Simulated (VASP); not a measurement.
## CoMo: single point with LDA

CoMo:

```xyz
2
Lattice="2.5017 0.0000 0.0000 -1.2509 2.1666 0.0000 0.0000 0.0000 3.8837" Properties=species:S:1:pos:R:3 pbc="T T T"
Co    1.2509    0.7222    1.9419
Mo    0.0000    1.4444    0.0000
```

```json
{"Program": "VASP 6.6.1", "Task": "single point", "Functional": "LDA", "Potentials or basis": "VASP PAW LDA potentials, release 64 (Co_sv, Mo_sv)", "Cutoff": "690 eV", "k mesh": "14 × 14 × 8", "Occupations": "fermi-dirac, width 0.05 eV", "Spin": "collinear spin, ferromagnetic start", "Starting moments": "[2.0, 0.0] μB", "Dipole correction": "no", "Further INCAR settings": "ALGO = Normal; EDIFF = 1e-06; NBANDS = 26"}
```

The pressure is 68.9 GPa. The net moment is 0.00 μB per cell and the valence electrons inside the program's atomic spheres are Co 15.31; Mo 13.29.

Stress tensor (GPa, compression positive):
```
67.97  0.00  0.00
 0.00 67.97  0.00
 0.00  0.00 70.81
```

Levels at points of the mesh, in eV from the Fermi level:
Spin up:
```tsv
k point	band 14	band 15	band 16	band 17	band 18	band 19
(0.00, 0.00, 0.00)	-1.36	-1.36	-0.86	-0.86	2.21	3.73
(0.50, 0.00, 0.00)	-1.52	-1.06	0.16	3.56	4.05	6.58
(0.00, 0.00, 0.50)	-2.19	-2.19	-2.09	0.48	0.48	3.70
(0.50, 0.00, 0.50)	-0.32	0.09	1.36	2.65	2.75	5.81
```
Spin down:
```tsv
k point	band 14	band 15	band 16	band 17	band 18	band 19
(0.00, 0.00, 0.00)	-1.36	-1.36	-0.86	-0.86	2.21	3.73
(0.50, 0.00, 0.00)	-1.52	-1.06	0.16	3.56	4.05	6.58
(0.00, 0.00, 0.50)	-2.19	-2.19	-2.09	0.48	0.48	3.70
(0.50, 0.00, 0.50)	-0.32	0.09	1.36	2.65	2.75	5.81
```

Run time: 3.8 min on 1 thread of AMD EPYC 7R43 64-Core Processor (Zen 3), on a shared host, peak memory 0.23 GiB.

Caveat: the cell stands under pressure; the moments typed at the start vanished in this run.
